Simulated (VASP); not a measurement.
Ru, 2 atoms in the cell. The structure is hexagonal, space group P6_3/mmc (No. 194). The conventional cell has a = 2.706 Å, b = 2.706 Å, c = 4.258 Å, α = 90.00°, β = 90.00°, γ = 120.00°. Ru (site symmetry -6m2) has 12 Ru at 2.64 to 2.71 Å within 3.5 Å. 

```yaml
Program: VASP 6.6.1
Task: single point
Functional: r2SCAN
Potentials_or_basis: VASP PAW PBE potentials, release 64 (Ru_sv)
Cutoff: 620 eV
k_mesh: 13 × 13 × 8
Occupations: fermi-dirac, width 0.1 eV
Spin: no spin polarisation
Dipole_correction: no
Further_INCAR_settings: ALGO = Normal; EDIFF = 1e-06; NBANDS = 23
```

Potentials or basis: VASP PAW PBE potentials, release 64 (Ru_sv).

Command:

```bash
$ cat potpaw_PBE.64/Ru_sv/POTCAR > POTCAR
$ cp INCAR.step1 INCAR
$ mpirun -np 1 vasp_std > vasp.out
$ cp INCAR.step2 INCAR
$ mpirun -np 1 vasp_std > vasp.out
```

Hardware: 1 thread of Intel(R) Xeon(R) 6975P-C (Granite Rapids), on a shared host.

Question: Estimate the wall time of this run.

Answer: Wall time 78 s on 1 thread of Intel(R) Xeon(R) 6975P-C (Granite Rapids), with other jobs on the host, peak memory 0.2 GiB. Counts: k points 105.
